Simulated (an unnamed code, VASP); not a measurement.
# Two plane-wave programs on ZrS

```
CELL_PARAMETERS angstrom
0.00000 2.69062 2.62500
2.62500 0.00000 2.62500
2.62500 2.69062 0.00000
ATOMIC_POSITIONS crystal
Zr 0.00000 0.00000 0.00000
S 0.50000 0.50000 0.50000
```

Change from the starting cell: strain +0.0250 x Voigt [0, 1, 0, 0, 0, 0], atoms carried along.

Alike in both runs: task single point; functional PBEsol; k mesh 16 × 16 × 16; occupations gaussian, width 0.15 eV; no spin polarisation.

```csv
,VASP,unnamed code
version,VASP 6.6.1,unnamed code
potentials or method,"VASP PAW PBE potentials, release 64 (Zr_sv, S)","scalar-relativistic, plane waves, PAW"
plane-wave cutoff (eV),520,420
valence electrons in the cell,18,18
```

The unnamed code gave:

| Item | Value |
| --- | --- |
| gap on the k mesh at the Fermi level (eV) | none |
| pressure (GPa) | -9.0 |
| traceless stress, the component that is largest in VASP (GPa) | -3.09 |

Task: Estimate VASP's values.

Result: gap on the k mesh at the Fermi level (eV): none; pressure (GPa): -8.8; traceless stress, the component that is largest in VASP (GPa): -3.12.

VASP's potentials were made for PBE, not for PBEsol. A gap of «none» marks a metal or a gap that the smearing closes. The functional is the same, so the differences come from potentials, cutoffs and numerics.

Cost of the runs:

- unnamed code: 23 s of wall time on 1 thread of an Intel Xeon at 2.5 GHz (Skylake/Cascade Lake), started by `dft run input.yaml --threads 1 --pin off --max-ram 2560MiB --backend cpu --events-out ev --progress --plain --runs-dir out`.

Each time is that of a single run on a shared host, so it is rough. A run may also have computed things that aren't shown. The unnamed code was a development build.
